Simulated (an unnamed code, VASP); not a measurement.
**Ta2NbO2 in VASP and in the unnamed code**

```
Ta Nb O
1.0
     4.18731    0.00000    0.00000
     0.00000    4.18731    0.00000
     0.00000    0.00000    4.20294
Ta Nb O
2 1 2
Direct
  0.50000 0.00000 0.50000
  0.00000 0.50000 0.50000
  0.50000 0.50000 0.00000
  0.50000 0.00000 0.00000
  0.00000 0.50000 0.00000
```

Change from the starting cell: the structure that the rattled cell fell into.

Alike in both runs: functional PBE; k mesh 10 × 10 × 10; occupations gaussian, width 0.1 eV; no spin polarisation.

The unnamed code relaxed the structure, and its values are those at the end. VASP's run is a single point on that final structure, the one shown.

```csv
,VASP,unnamed code
version,VASP 6.6.1,unnamed code
potentials or method,"VASP PAW PBE potentials, release 64 (Ta_sv_GW, Nb_sv, O)","scalar-relativistic, plane waves, PAW"
plane-wave cutoff (eV),700,420
valence electrons in the cell,51,51
```

|  | VASP | unnamed code | unnamed code less VASP |
| --- | --- | --- | --- |
| gap on the k mesh at the Fermi level (eV) | none | none | - |
| pressure (GPa) | -0.4 | 0.0 | +0.40 |

A gap of «none» marks a metal or a gap that the smearing closes. With one functional, cell and mesh, what is left measures potentials, basis and numerics.

Spin-orbit coupling is off throughout.

Time and hardware:

|  | VASP | unnamed code |
| --- | --- | --- |
| wall time | not given | 66 s |
| run on | 1 core | 1 thread |
| processor | Intel Xeon Platinum 8259CL (Skylake/Cascade Lake) | Intel Xeon Platinum 8223CL (Skylake/Cascade Lake) |
| launch command | `mpirun -np 1 vasp_std > vasp.out` | `dft run input.yaml --threads 1 --pin off --max-ram 2560MiB --backend cpu --events-out ev --progress --plain --runs-dir out` |

Each time is that of a single run on a host shared with other jobs, which can slow it. The unnamed code's time covers its whole relaxation, of 5 steps. The unnamed code was a development build.
